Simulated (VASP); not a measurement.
# AlNi3 (R-3m) in VASP: a series of runs

AlNi3 is run at these levels: PBEsol; tasks: single point.

All numbers are computed with VASP 6.6.1; they aren't measurements. Logs are shortened: lines on timing, memory, paths and dates and some standing lists are left out, and cuts for length are marked.

**1. The cell of the first run**

Symmetry: R-3m, No. 166, trigonal system. Conventional cell: a = 4.090 Å, b = 4.090 Å, c = 8.351 Å, α = 90.00°, β = 90.00°, γ = 120.00°. Al (site symmetry -3m) has 14 Ni at 2.09 to 2.74 Å within 2.8 Å. Within 2.8 Å of Ni (site symmetry 3m) lie 4 Al at 2.09 to 2.46 Å and 10 Ni at 2.09 to 2.74 Å. Ni (site symmetry -3m) has 8 Ni at 2.09 to 2.46 Å and 6 Al at 2.74 Å within 2.8 Å.

**2. Single point, PBEsol (10.08 Å³/atom)**

Contents of INCAR:

```
ALGO = Fast
EDIFF = 1E-6
ENCUT = 520
GGA = PS
ISIF = 2
ISMEAR = 0
LASPH = True
LCHARG = False
LREAL = False
LWAVE = False
NBANDS = 24
NELM = 80
PREC = Accurate
SIGMA = 0.15
```

Contents of KPOINTS:

```
k-points
0
Gamma
  14 14 14
```

Contents of POSCAR:

```
AlNi3
1.0
   -0.3208039228      2.5710583618      2.5710583618
    2.5710583618     -0.3208039228      2.5710583618
    2.5710583618      2.5710583618     -0.3208039228
Al Ni
1 3
Direct
    0.5000000000      0.5000000000      0.5000000000
    0.2500000000      0.2500000000      0.2500000000
    0.0000000000      0.0000000000      0.0000000000
    0.7500000000      0.7500000000      0.7500000000
```

Potentials or basis: VASP PAW PBE potentials, release 64 (Al, Ni).

On the command line:

```
$ cat potpaw_PBE.64/Al/POTCAR potpaw_PBE.64/Ni/POTCAR > POTCAR
$ mpirun -np 1 vasp_std > vasp.out
```

OUTCAR:

```text
EDIFF = 1E-6
   ENCUT = 520
   GGA = PS
   ISIF = 2
   ISMEAR = 0
   LASPH = True
   LREAL = False
   NELM = 80
   PREC = Accurate

 ion  position               nearest neighbor table
   1  0.500  0.500  0.500-   2 2.09   4 2.09   2 2.46   2 2.46   4 2.46   4 2.46   2 2.46   4 2.46
                             3 2.74   3 2.74   3 2.74   3 2.74   3 2.74   3 2.74
   2  0.250  0.250  0.250-   1 2.09   3 2.09   3 2.46   3 2.46   1 2.46   1 2.46   3 2.46   1 2.46
                             4 2.74   4 2.74   4 2.74   4 2.74   4 2.74   4 2.74
   3  0.000  0.000  0.000-   2 2.09   4 2.09   4 2.46   4 2.46   2 2.46   2 2.46   4 2.46   2 2.46
                             1 2.74   1 2.74   1 2.74   1 2.74   1 2.74   1 2.74
   4  0.750  0.750  0.750-   1 2.09   3 2.09   1 2.46   1 2.46   3 2.46   3 2.46   1 2.46   3 2.46
                             2 2.74   2 2.74   2 2.74   2 2.74   2 2.74   2 2.74

  LATTYP: Found a trigonal (rhomboedric) cell.
 ALAT       =     3.6501503197
 COS(alpha) =     0.3723266135

  Lattice vectors:

 A1 = (  -0.3208039228,   2.5710583618,   2.5710583618)
 A2 = (   2.5710583618,  -0.3208039228,   2.5710583618)
 A3 = (   2.5710583618,   2.5710583618,  -0.3208039228)

Analysis of symmetry for initial positions (statically):
=====================================================================
 Subroutine PRICEL returns:
 Original cell was already a primitive cell.

 Routine SETGRP: Setting up the symmetry group for a
 trigonal (rhombohedral) supercell.

 Subroutine GETGRP returns: Found 12 space group operations
 (whereof 12 operations were pure point group operations)
 out of a pool of 12 trial point group operations.

The static configuration has the point symmetry D_3d.

Analysis of symmetry for dynamics (positions and initial velocities):
=====================================================================
 Subroutine PRICEL returns:
 Original cell was already a primitive cell.

 Routine SETGRP: Setting up the symmetry group for a
 trigonal (rhombohedral) supercell.

 Subroutine GETGRP returns: Found 12 space group operations
 (whereof 12 operations were pure point group operations)
 out of a pool of 12 trial point group operations.

The dynamic configuration has the point symmetry D_3d.

 Subroutine INISYM returns: Found 12 space group operations
 (whereof 12 operations are pure point group operations),
 and found     1 'primitive' translations

[... 96 lines left out ...]
   ENCUT  =  520.0 eV  38.22 Ry    6.18 a.u.   6.79  6.79  6.79*2*pi/ulx,y,z
   NELM   =     80;   NELMIN=  2; NELMDL= -5     # of ELM steps
   EDIFF  = 0.1E-05   stopping-criterion for ELM
   LREAL  =      F    real-space projection
   EDIFFG = 0.1E-04   stopping-criterion for IOM
   NSW    =      0    number of steps for IOM
   IBRION =     -1    ionic relax: 0-MD 1-quasi-New 2-CG
   NFREE  =      0    steps in history (QN), initial steepest desc. (CG)
   ISIF   =      2    stress and relaxation
   ISYM   =      2    0-nonsym 1-usesym 2-fastsym
   POTIM  = 0.5000    time-step for ionic-motion
   TEBEG  =    0.0;   TEEND  =   0.0 temperature during run
   PSTRESS=    0.0 pullay stress
   NELECT =      33.0000    total number of electrons
   NUPDOWN=      -1.0000    fix difference up-down
   EMIN   =  10.00;   EMAX   =-10.00  energy-range for DOS
   EFERMI =   0.00;   METHOD = LEGACY
   ISMEAR =     0;   SIGMA  =   0.15  broadening in eV -4-tet -1-fermi 0-gaus
   EFERMI_NEDOS =   21; number of points for ismear=-14 and -15
   IALGO  =     68    algorithm
   IMIX   =      4    mixing-type and parameters
     AMIX     =   0.40;   BMIX     =  1.00
     AMIX_MAG =   1.60;   BMIX_MAG =  1.00
  volume/ion in A,a.u.               =      10.08        68.02
  Fermi-wavevector in a.u.,A,eV,Ry     =   1.531344  2.893820 31.905840  2.345013
  Thomas-Fermi vector in A             =   2.638701
   LORBIT       =      0    0 simple, 1 ext, 2 COOP (PROOUT), +10 PAW based schemes
   GGA     = PS    functional components
   LHFCALC =     F    Hartree Fock is set to
   AEXX    =    0.0000 exact exchange contribution
   IVDW    =     0    specifies the selected vdW correction
   LEPSILON=     F    determine dielectric tensor
   LRPA    =     F    only Hartree local field effects (RPA)
 non-spin polarized calculation
 RMM-DIIS sequential band-by-band and
 Gauss-broadening in eV      SIGMA  =   0.15
  energy-cutoff  :      520.00
  volume of cell :       40.32
 maximum number of plane-waves:      1102
   NGX = 13   NGY = 13   NGZ = 13

 number of electron      32.9999976 magnetization

 Free energy of the ion-electron system (eV)
  ---------------------------------------------------
  ext. energy  EPLUGINS =         0.00000000
  ---------------------------------------------------
  free energy    TOTEN  =       -22.51560460 eV

  energy without entropy =      -22.48687519  energy(sigma->0) =      -22.50123989

 E-fermi :  11.1395     XC(G=0): -13.4217

 val. band max:       11.1393609052   @ k =  -0.3571   0.2857  -0.0000
 cond. band min:      11.1399282760   @ k =   0.5000   0.4286   0.4286
 fundamental gap:      0.0005673708
 Fermi energy:        11.1394508305

 k-point     1 :       0.0000    0.0000    0.0000
  band No.  band energies     occupation
      1       0.2657      2.00000
      2       6.8848      2.00000
      3       6.8848      2.00000
      4       7.0131      2.00000
      5       7.0131      2.00000
      6       7.4511      2.00000
[... 637 lines left out ...]
     23      19.5670      0.00000
     24      21.0432      0.00000

 [... further k-points ...]

------------------------ aborting loop because EDIFF is reached ----------------------------------------

  FORCE on cell =-STRESS in cart. coord.  units (eV):
  Direction    XX          YY          ZZ          XY          YZ          ZX
  --------------------------------------------------------------------------------------
  -------------------------------------------------------------------------------------
  Total        7.8874476      7.8874476      7.8874476      8.1912289      8.1912289      8.1912289
  in kB      313.4198860    313.4198860    313.4198860    325.4911009    325.4911009    325.4911009
  external PRESSURE =     313.4198860 kB  Pullay stress =       0.0000000 kB

 VOLUME and BASIS-vectors are now :
 -----------------------------------------------------------------------------
  energy-cutoff  :      520.00
  volume of cell :       40.32
      direct lattice vectors                 reciprocal lattice vectors
    -0.320803923  2.571058362  2.571058362    -0.161394493  0.184403440  0.184403440
     2.571058362 -0.320803923  2.571058362     0.184403440 -0.161394493  0.184403440
     2.571058362  2.571058362 -0.320803923     0.184403440  0.184403440 -0.161394493

 POSITION                                       TOTAL-FORCE (eV/Angst)
 -----------------------------------------------------------------------------------
      2.41066      2.41066      2.41066        -0.000000      0.000000      0.000000
      1.20533      1.20533      1.20533         0.251357      0.251357      0.251357
      0.00000      0.00000      0.00000        -0.000000      0.000000      0.000000
      3.61598      3.61598      3.61598        -0.251357     -0.251357     -0.251357
 -----------------------------------------------------------------------------------
    total drift:                                0.000000     -0.000000      0.000000

  FREE ENERGIE OF THE ION-ELECTRON SYSTEM (eV)
  ---------------------------------------------------
  free  energy   TOTEN  =       -22.5156046006 eV

  energy  without entropy=      -22.4868751866  energy(sigma->0) =      -22.50123989
```

stdout:

```text
POSCAR found type information on POSCAR AlNi
 POSCAR found :  2 types and       4 ions
 scaLAPACK will be used
 -----------------------------------------------------------------------------
|                                                                             |
|                                                                             |
|     You enforced a specific xc type in the INCAR file but a different       |
|     I HOPE YOU KNOW WHAT YOU ARE DOING!                                     |
|                                                                             |
 -----------------------------------------------------------------------------

 LDA part: xc-table for (Slater+PW92), standard interpolation
 POSCAR, INCAR and KPOINTS ok, starting setup
 FFT: planning ... GRIDC
 FFT: planning ... GRID_SOFT
 FFT: planning ... GRID
 WAVECAR not read
 entering main loop
```

Run time: 3.8 min. Hardware: 1 thread of Intel Xeon Platinum 8488C (Sapphire Rapids), shared host; peak memory 0.33 GiB.

What came out:

```yaml
Free_energy: -22.5156 eV
Pressure: 31.3 GPa
Largest_force: 0.435 eV/Å
Band_gap_on_the_k_mesh: zero (an odd number of electrons rules out a gap without spin polarisation)
```

Forces in eV/Å, atoms in the order of the input:
```
Al   0.000  0.000  0.000
Ni   0.251  0.251  0.251
Ni   0.000  0.000  0.000
Ni  -0.251 -0.251 -0.251
```

Levels at points of the mesh, in eV from the Fermi level:
| k point | band 13 | band 14 | band 15 | band 16 | band 17 | band 18 | band 19 | band 20 |
| --- | --- | --- | --- | --- | --- | --- | --- | --- |
| (0.00, 0.00, 0.00) | -0.75 | -0.75 | -0.43 | -0.43 | 4.94 | 4.94 | 5.80 | 5.95 |
| (0.50, 0.00, 0.00) | -0.89 | -0.75 | -0.48 | -0.41 | -0.14 | 4.74 | 4.75 | 5.32 |
| (0.50, 0.50, 0.00) | -0.91 | -0.70 | -0.58 | -0.47 | -0.21 | -0.14 | -0.03 | 3.77 |
| (0.50, 0.50, 0.50) | -1.08 | -1.08 | -0.39 | -0.39 | -0.10 | 3.48 | 3.48 | 4.29 |

Caveat: the cell stands under pressure; the PAW data sets were made with another functional, which shifts forces and pressure a little.

**3. Single point, PBEsol (10.08 Å³/atom)**

Contents of INCAR:

```
SYSTEM = AlNi3
PREC = Accurate
ENCUT = 520
EDIFF = 1E-7
ISMEAR = 0
SIGMA = 0.15
LREAL = .FALSE.
LASPH = .TRUE.
NELM = 60
ALGO = Fast
ISIF = 2
LWAVE = .FALSE.
LCHARG = .FALSE.
GGA = PS
NBANDS = 24
```

Contents of KPOINTS:

```
regular mesh
0
G
  14 14 14
  0 0 0
```

Contents of POSCAR:

```
AlNi3
1.0
   -0.1945628313      2.6279153785      2.6279153785
    2.6279153785     -0.1945628313      2.6279153785
    2.6279153785      2.6279153785     -0.1945628313
Al Ni
1 3
Direct
    0.5000000000      0.5000000000      0.5000000000
    0.2500000000      0.2500000000      0.2500000000
    0.0000000000      0.0000000000      0.0000000000
    0.7500000000      0.7500000000      0.7500000000
```

Potentials or basis: VASP PAW PBE potentials, release 64 (Al, Ni).

On the command line:

```
$ cat potpaw_PBE.64/Al/POTCAR potpaw_PBE.64/Ni/POTCAR > POTCAR
$ mpirun -np 1 vasp_std > vasp.out
```

Run time: 4.1 min. Hardware: 1 thread of Intel Xeon Platinum 8488C (Sapphire Rapids), shared host; peak memory 0.33 GiB.

The run converged. Its results:

```
Free energy            : -23.4250 eV
Pressure               : 24.0 GPa
Largest force          : 0.235 eV/Å
Band gap on the k mesh : zero (an odd number of electrons rules out a gap without spin polarisation)
```

Forces on the atoms (eV/Å):
```
Al   0.000  0.000  0.000
Ni   0.136  0.136  0.136
Ni   0.000  0.000  0.000
Ni  -0.136 -0.136 -0.136
```

Stress tensor (GPa, compression positive):
```
24.01 17.50 17.50
17.50 24.01 17.50
17.50 17.50 24.01
```

Levels at points of the mesh, in eV from the Fermi level:
```tsv
k point	band 13	band 14	band 15	band 16	band 17	band 18	band 19	band 20
(0.00, 0.00, 0.00)	-0.67	-0.67	-0.51	-0.51	5.22	5.22	6.07	6.11
(0.50, 0.00, 0.00)	-0.82	-0.66	-0.54	-0.48	-0.16	4.64	4.72	5.29
(0.50, 0.50, 0.00)	-0.86	-0.72	-0.68	-0.51	-0.44	-0.24	-0.03	4.22
(0.50, 0.50, 0.50)	-0.94	-0.94	-0.45	-0.45	-0.13	3.89	3.89	4.64
```

Caveat: the cell stands under pressure; the PAW data sets were made with another functional, which shifts forces and pressure a little.

**4. Single point, PBEsol (11.31 Å³/atom)**

This run uses another cell than the first one, of 11.31 Å³/atom.

Contents of INCAR:

```
SYSTEM = AlNi3
PREC = Accurate
ENCUT = 520
EDIFF = 1E-6
ISMEAR = 0
SIGMA = 0.15
LREAL = .False.
LASPH = .True.
NELM = 60
ALGO = Fast
ISIF = 2
LWAVE = .False.
LCHARG = .False.
GGA = PS
NBANDS = 24
```

Contents of KPOINTS:

```
regular mesh
0
Gamma
  14 14 14
  0 0 0
```

Contents of POSCAR:

```
AlNi3
1.0
    0.2097797027      2.9365522686      2.9365522686
    2.9365522686      0.2097797027      2.9365522686
    2.9365522686      2.9365522686      0.2097797027
Al Ni
1 3
Direct
    0.5000000000      0.5000000000      0.5000000000
    0.2500000000      0.2500000000      0.2500000000
    0.0000000000      0.0000000000      0.0000000000
    0.7500000000      0.7500000000      0.7500000000
```

On the command line:

```
$ cat potpaw_PBE.64/Al/POTCAR potpaw_PBE.64/Ni/POTCAR > POTCAR
$ mpirun -np 1 vasp_std > vasp.out
```

Run time: 9 min. Hardware: 1 thread of Oxide Virtual Turin-like, shared host; peak memory 0.34 GiB.

The run converged. Its results:

```
Free energy            : -23.7935 eV
Pressure               : -3.5 GPa
Largest force          : 0.077 eV/Å
Band gap on the k mesh : zero (an odd number of electrons rules out a gap without spin polarisation)
```

Forces in eV/Å, atoms in the order of the input:
```
Al   0.000  0.000  0.000
Ni  -0.044 -0.044 -0.044
Ni   0.000  0.000  0.000
Ni   0.044  0.044  0.044
```

Stress tensor (GPa, compression positive):
```
-3.47 -8.00 -8.00
-8.00 -3.47 -8.00
-8.00 -8.00 -3.47
```

Levels at points of the mesh, in eV from the Fermi level:
| k point | band 13 | band 14 | band 15 | band 16 | band 17 | band 18 | band 19 | band 20 |
| --- | --- | --- | --- | --- | --- | --- | --- | --- |
| (0.00, 0.00, 0.00) | -0.57 | -0.57 | -0.42 | -0.42 | 4.00 | 4.82 | 5.89 | 5.89 |
| (0.50, 0.00, 0.00) | -0.80 | -0.53 | -0.49 | -0.41 | -0.13 | 3.70 | 4.19 | 4.25 |
| (0.50, 0.50, 0.00) | -0.71 | -0.60 | -0.59 | -0.48 | -0.29 | -0.26 | -0.05 | 3.70 |
| (0.50, 0.50, 0.50) | -0.53 | -0.53 | -0.42 | -0.42 | -0.16 | 4.91 | 4.91 | 5.27 |

Caveat: the cell stands under tension; the PAW data sets were made with another functional, which shifts forces and pressure a little.

**5. The runs side by side**

| cell | further INCAR settings | gap on the mesh (eV) | pressure (GPa) | largest force (eV/Å) |
| --- | --- | --- | --- | --- |
| a = 3.650 Å, angles 68.1°, 4 atoms | ALGO = Fast; EDIFF = 1e-06; NBANDS = 24 | none | 31.3 | 0.44 |
| a = 3.722 Å, angles 64.9°, 4 atoms | ALGO = Fast; EDIFF = 1e-07; NBANDS = 24 | none | 24.0 | 0.24 |
| a = 4.158 Å, angles 55.3°, 4 atoms | ALGO = Fast; EDIFF = 1e-06; NBANDS = 24 | none | -3.5 | 0.08 |

Alike in all rows: task single point; level PBEsol; potentials or basis VASP PAW PBE potentials, release 64 (Al, Ni); no spin polarisation; k mesh 14 × 14 × 14; cutoff (eV) 520; smearing gaussian 0.15 eV.

Caveats: the PAW data sets were made with another functional, which shifts forces and pressure a little; the cell stands under pressure (at least some runs); the cell stands under tension (at least some runs).

Absolute energies hang on the potentials; compare differences alone.
